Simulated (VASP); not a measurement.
Wanted: the native input for a VASP 6.6.1 run.

```
Task                   : single point
Functional             : LDA
Potentials or basis    : VASP PAW LDA potentials, release 64 (Ta_pv)
Cutoff                 : 500 eV
k mesh                 : 13 × 13 × 13
Occupations            : fermi-dirac, width 0.1 eV
Spin                   : no spin polarisation
Dipole correction      : no
Further INCAR settings : ALGO = Normal; EDIFF = 1e-06; NBANDS = 12
```

The structure of Ta lies in POSCAR:

```
Ta
1.0
   -1.6276053511      1.6276053511      1.6276053511
    1.6276053511     -1.6276053511      1.6276053511
    1.6276053511      1.6276053511     -1.6276053511
Ta
1
Direct
    0.0000000000      0.0000000000      0.0000000000
```

These files were run (other wordings do the same):

INCAR

```
SYSTEM = Ta
ALGO = Normal
EDIFF = 1E-6
ENCUT = 500
GGA = CA
GGA_COMPAT = .FALSE.
ISIF = 2
ISMEAR = -1
LASPH = .TRUE.
LCHARG = .FALSE.
LREAL = .FALSE.
LWAVE = .FALSE.
NBANDS = 12
NELM = 120
PREC = Accurate
SIGMA = 0.1
```

KPOINTS

```
k-points
0
G
  13 13 13
  0 0 0
```

Potentials or basis: VASP PAW LDA potentials, release 64 (Ta_pv).

Launch:

```bash
$ cat potpaw_LDA.64/Ta_pv/POTCAR > POTCAR
$ mpirun -np 1 vasp_std > vasp.out
```

Results of the run:

| Item | Value |
| --- | --- |
| Pressure | 0.8 GPa |
| Band gap on the k mesh | zero (an odd number of electrons rules out a gap without spin polarisation) |

Caveat: spin-orbit coupling is left out, which moves the levels of the heavy elements.

Run time: 10 s on 1 thread of Intel Xeon 8481C (shared host), peak memory 0.14 GiB.
